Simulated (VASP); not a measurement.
A run of VASP 6.6.1 is set up as follows.

Contents of INCAR:

```
SYSTEM = HfO2
PREC = Accurate
ENCUT = 600
EDIFF = 1E-6
ISMEAR = 0
SIGMA = 0.1
LREAL = .FALSE.
LASPH = .TRUE.
NELM = 120
ALGO = Normal
ISIF = 2
LWAVE = .FALSE.
LCHARG = .TRUE.
GGA = PE
LELF = .TRUE.
LVHAR = .TRUE.
NBANDS = 18
GGA_COMPAT = .FALSE.
```

KPOINTS

```
regular mesh
0
G
  8 8 8
  0 0 0
```

POSCAR

```
HfO2
1.0
    0.0000000000      2.5482641093      2.5482641093
    2.5482641093      0.0000000000      2.5482641093
    2.5482641093      2.5482641093      0.0000000000
Hf O
1 2
Direct
    0.0000000000      0.0000000000      0.0000000000
    0.2500000000      0.2500000000      0.2500000000
    0.7500000000      0.7500000000      0.7500000000
```

Potentials or basis: VASP PAW PBE potentials, release 64 (Hf_pv, O).

Launch:

```console
$ cat potpaw_PBE.64/Hf_pv/POTCAR potpaw_PBE.64/O/POTCAR > POTCAR
$ mpirun -np 1 vasp_std > vasp.out
```

Task: What does it give for the pressure?

Result: -3.7 GPa.

Task: Estimate the band gap on the k mesh.

Result: 3.76 eV.

Caveat: the cell stands under tension; spin-orbit coupling is left out, which moves the levels of the heavy elements. A k mesh can miss the band edges.

Timing: the PBE single point behind this (3 atoms in its input) took 20 s of wall time on one MPI rank of Intel Xeon 8481C. The host was shared with other jobs.
